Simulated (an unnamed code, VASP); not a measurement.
**TiC in VASP and in the unnamed code**

The input INCAR:

```
ALGO = Normal ; EDIFF = 1E-6
EDIFFG = -0.01 ; ENCUT = 600
GGA = PE ; IBRION = 2
ISIF = 3 ; ISMEAR = 0
LASPH = True ; LCHARG = False
LREAL = False ; LWAVE = False
NELM = 60 ; NSW = 100
PREC = Accurate ; SIGMA = 0.1
```

Contents of KPOINTS:

```
k-points
0
Gamma
  10 10 10
```

File POSCAR:

```
TiC
1.0
    4.2520158182      0.0000000000      0.0000000000
    0.0000000000      4.2520158182      0.0000000000
    0.0000000000      0.0000000000      4.2520158182
Ti C
3 3
Direct
    0.5000000000      0.5000000000      0.0000000000
    0.0000000000      0.5000000000      0.5000000000
    0.5000000000      0.0000000000      0.5000000000
    0.0000000000      0.5000000000      0.0000000000
    0.5000000000      0.0000000000      0.0000000000
    0.0000000000      0.0000000000      0.5000000000
```

Input for the unnamed code:

```yaml
crystal:
  lattice:
    - [4.2520158182, 0.0, 0.0]
    - [0.0, 4.2520158182, 0.0]
    - [0.0, 0.0, 4.2520158182]
  atoms:
    - { symbol: Ti, position: [0.5, 0.5, 0.0] }
    - { symbol: Ti, position: [0.0, 0.5, 0.5] }
    - { symbol: Ti, position: [0.5, 0.0, 0.5] }
    - { symbol: C, position: [0.0, 0.5, 0.0] }
    - { symbol: C, position: [0.5, 0.0, 0.0] }
    - { symbol: C, position: [0.0, 0.0, 0.5] }
basis:
  ecutwfc: 420
kpoints:
  mp_grid: { grid: [10, 10, 10] }
hamiltonian:
  xc: pbe
scf:
  occupations: { method: gaussian, width: 0.1 }
output:
  forces: true
  stress: true
  eigenvalues: true
  write_density: true
  write_potential: true
  elf: true
  volumetric_format: npy
relax:
  adjacent_minimum: "off"
  f_tol: 0.01
  max_steps: 80
  cell: { stress_tol: 0.05 }
```

Alike in both runs: task relaxation of cell and atoms; functional PBE; k mesh 10 × 10 × 10; occupations gaussian, width 0.1 eV; no spin polarisation.

```csv
,VASP,unnamed code
version,VASP 6.6.1,unnamed code
potentials or method,"VASP PAW PBE potentials, release 64 (Ti_sv, C)","scalar-relativistic, plane waves, PAW"
plane-wave cutoff (eV),600,420
valence electrons in the cell,48,48
```

```csv
,VASP,unnamed code,unnamed code less VASP
"gap on the k mesh at the Fermi level, each at its own relaxed structure (eV)",none,none,-
relaxed volume (Å³/atom),12.84,12.84,+0.003
relaxed length of the cell vector where the two differ most in proportion (Å),4.255,4.255,+0.0004
```

A gap of «none» marks a metal or a gap that the smearing closes.

Cost of the runs:

|  | VASP | unnamed code |
| --- | --- | --- |
| wall time | not given | 28 s |
| run on | 1 core | 1 thread |
| processor | AMD EPYC 7R13 | Arm Neoverse V2 |
| launch command | `mpirun -np 1 vasp_std > vasp.out` | `dft run input.yaml --threads 1 --pin off --max-ram 2560MiB --backend cpu --events-out ev --progress --plain --runs-dir out` |

Each time is that of a single run on a host shared with other jobs, which can slow it. The unnamed code's time covers its whole relaxation, of 3 steps. The unnamed code was a development build.
